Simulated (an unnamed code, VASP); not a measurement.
**Two plane-wave programs on P**

```xyz
8
Lattice="3.2962 0.0000 0.0000 0.0000 4.4392 0.0000 0.0000 0.0000 21.7462" Properties=species:S:1:pos:R:3 pbc="T T T"
P     1.6481    4.0729    4.5000
P     0.0000    2.5858    4.5000
P     1.6481    0.3663    6.6231
P     0.0000    1.8533    6.6231
P     1.6481    0.3663   11.3831
P     0.0000   -1.1208   11.3831
P     1.6481   -3.3404   13.5062
P     0.0000   -1.8533   13.5062
```

Alike in both runs: task single point; functional PBE; dispersion D3(BJ); k mesh 8 × 6 × 1; occupations gaussian, width 0.05 eV; no spin polarisation.

```csv
,VASP,unnamed code
version,VASP 6.6.1,unnamed code
potentials or method,"VASP PAW PBE potentials, release 64 (P)","scalar-relativistic, plane waves, PAW"
plane-wave cutoff (eV),520,420
valence electrons in the cell,40,40
```

The unnamed code gave:

| Property | Result |
| --- | --- |
| gap on the k mesh at the Fermi level (eV) | 0.57 |
| least direct gap on the mesh (eV) | 0.57 |
| rms of the force components (eV/Å) | 0.019 |

Task: Estimate VASP's values.

Result: gap on the k mesh at the Fermi level (eV): 0.58; least direct gap on the mesh (eV): 0.58; rms of the force components (eV/Å): 0.027.

Atom by atom the forces differ by 0.030 eV/Å (rms over components).

Run times:

- unnamed code: 17 s of wall time on 1 thread of an Arm Neoverse V1, started by `dft run input.yaml --threads 1 --pin off --max-ram 3072MiB --backend cpu --events-out ev --progress --plain --runs-dir out`.

Each run was timed once on a host shared with other jobs, which can slow it. A run may also have computed things that aren't shown. The unnamed code was a development build. These times show the scale of the cost.
